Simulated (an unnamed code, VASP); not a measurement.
**AgCl: VASP beside the unnamed code**

```
CELL_PARAMETERS angstrom
0.00000 2.77317 2.77317
2.77317 0.00000 2.77317
2.77317 2.77317 0.00000
ATOMIC_POSITIONS crystal
Ag 0.00000 0.00000 0.00000
Cl 0.50000 0.50000 0.50000
```

Alike in both runs: task single point; functional PBE; k mesh 8 × 8 × 8; occupations fermi-dirac, width 0.02 eV; non-collinear spin, spin-orbit coupling.

|  | VASP | unnamed code |
| --- | --- | --- |
| version | VASP 6.6.1 | unnamed code |
| potentials or method | VASP PAW PBE potentials, release 64 (Ag, Cl) | plane waves, PAW |
| plane-wave cutoff (eV) | 520 | 420 |
| valence electrons in the cell | 18 | 26 |

```tsv
	VASP	unnamed code	unnamed code less VASP
pressure (GPa)	1.4	1.6	+0.14
```

VASP's potentials hold 18 valence electrons a cell and the unnamed code's 26, so a difference there can come from the potentials and not from the codes.

How long it took:

|  | VASP | unnamed code |
| --- | --- | --- |
| wall time | not given | 2.6 s |
| run on | 1 core | 2 threads |
| processor | Intel Xeon Platinum 8559C (Emerald Rapids) | not recorded |
| launch command | `mpirun -np 1 vasp_ncl > vasp.out` | `dft run input.yaml --threads 2 --pin off --max-ram 2211MiB --backend cpu --events-out ev --progress --plain --runs-dir out` |

Each run was timed once on a shared host, so it is rough. A time includes anything else that the run computed. The unnamed code was a development build. These times show the scale of the cost.
